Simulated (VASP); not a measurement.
Crystal: FeSi.

```
CELL_PARAMETERS angstrom
4.44766 0.00000 0.00000
0.00000 4.44766 0.00000
0.00000 0.00000 4.44766
ATOMIC_POSITIONS crystal
Fe 0.86398 0.63602 0.36398
Fe 0.63602 0.36398 0.86398
Fe 0.36398 0.86398 0.63602
Fe 0.13602 0.13602 0.13602
Si 0.15927 0.34073 0.65927
Si 0.34073 0.65927 0.15927
Si 0.65927 0.15927 0.34073
Si 0.84073 0.84073 0.84073
```

* Program: VASP 6.6.1
* Task: relaxation of cell and atoms
* Functional: r2SCAN
* Potentials or basis: VASP PAW PBE potentials, release 64 (Fe, Si)
* Cutoff: 600 eV
* k mesh: 6 × 6 × 6
* Occupations: fermi-dirac, width 0.02 eV
* Spin: no spin polarisation

At the start: pressure -6.7 GPa; volume 11.00 Å³/atom.

Problem. Where does the relaxation end?

Solution. Over 9 steps the energy falls by 6.8 meV/atom and the volume is 10.68 Å³/atom (-2.9 %); space group P2_13 (No. 198, to 0.1 Å) before and after.

The path:
| step | energy change (eV) | largest force (eV/Å) | pressure (GPa) | volume (Å³) |
| --- | --- | --- | --- | --- |
| 1 | 0.0000 | 0.0296 | -6.74 | 87.98 |
| 2 | 0.0609 | 0.3033 | 11.21 | 82.22 |
| 3 | -0.0523 | 0.0981 | -0.09 | 85.59 |
| 4 | -0.0523 | 0.1007 | 0.06 | 85.54 |
| 5 | -0.0538 | 0.0472 | 0.08 | 85.48 |
| 6 | -0.0542 | 0.0017 | 0.10 | 85.42 |
| 7 | -0.0542 | 0.0025 | 0.09 | 85.42 |
| 8 | -0.0542 | 0.0022 | -0.14 | 85.50 |
| 9 | -0.0542 | 0.0006 | 0.01 | 85.45 |

Final structure:
```xyz
8
Lattice="4.4046 0.0000 0.0000 0.0000 4.4046 0.0000 0.0000 0.0000 4.4046" Properties=species:S:1:pos:R:3 pbc="T T T"
Fe    3.8013    2.8056    1.5990
Fe    2.8056    1.5990    3.8013
Fe    1.5990    3.8013    2.8056
Fe    0.6033    0.6033    0.6033
Si    0.6996    1.5027    2.9019
Si    1.5027    2.9019    0.6996
Si    2.9019    0.6996    1.5027
Si    3.7050    3.7050    3.7050
```

Caveat: the PAW data sets were made with another functional, which shifts forces and pressure a little.

Run time: the r2SCAN cell relaxation behind this (8 atoms in its input) took 13 min of wall time on one MPI rank of Intel Xeon 6975P-C (Granite Rapids). Launch command: `mpirun -np 1 vasp_std > vasp.out`. The host was shared with other jobs, which can slow a run.
